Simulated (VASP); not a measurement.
Set up this calculation in VASP 6.6.1, as the native input.

```
Task                                : relaxation of the atoms
Functional                          : PBEsol
Potentials or basis                 : VASP PAW PBE potentials, release 64 (Mo_sv, C)
Cutoff                              : 520 eV
k mesh                              : 6 × 6 × 1
Occupations                         : gaussian, width 0.1 eV
Spin                                : no spin polarisation
Dipole correction                   : yes
Atoms held fixed (from 0)           : [0, 1, 2, 3, 4, 5]
Further INCAR settings              : ALGO = Normal; EDIFF = 1e-06; IBRION = 2; EDIFFG = -0.025; NSW = 36
Atoms held along some axes (from 0) : atom 6 along a and b
```

The structure of Mo6C lies in POSCAR:

```
Mo6C
1.0
    4.4256825775      0.0000000000      0.0000000000
   -2.2128412887      3.8327535412      0.0000000000
    0.0000000000      0.0000000000     19.7247696083
Mo C
6 1
Selective dynamics
Direct
    0.6666666667      0.3333333333      0.2027907083  F F F
    0.3333333333      0.6666666667      0.2485904155  F F F
    0.0000000000      0.0000000000      0.2943901228  F F F
    0.6666666667      0.3333333333      0.3368101117  F F F
    0.3333333333      0.6666666667      0.3772266205  F F F
    0.0000000000      0.0000000000      0.4169767136  F F F
    0.6666666667      0.3333333333      0.4287594185  F F T
```

These files were run (other wordings do the same):

INCAR

```
SYSTEM = Mo6C
ALGO = Normal
DIPOL = 0.5 0.5 0.329
EDIFF = 1E-6
EDIFFG = -0.025
ENCUT = 520
GGA = PS
IBRION = 2
IDIPOL = 3
ISIF = 2
ISMEAR = 0
LASPH = .True.
LCHARG = .False.
LDIPOL = .True.
LREAL = .False.
LWAVE = .False.
NELM = 80
NSW = 36
PREC = Accurate
SIGMA = 0.1
```

KPOINTS

```
k-points
0
Gamma
  6 6 1
  0 0 0
```

Potentials or basis: VASP PAW PBE potentials, release 64 (Mo_sv, C).

Command:

```bash
$ cat potpaw_PBE.64/Mo_sv/POTCAR potpaw_PBE.64/C/POTCAR > POTCAR
$ mpirun -np 1 vasp_std > vasp.out
```

It gave:

The energy gained by relaxing is 32.3 meV/atom. The ionic steps are 3 and the band gap on the k mesh is zero (bands 44 and 45 overlap by 0.20 eV).

It took 13 min on 1 thread of Intel(R) Xeon(R) Processor (Emerald Rapids), on a shared host, peak memory 0.53 GiB.
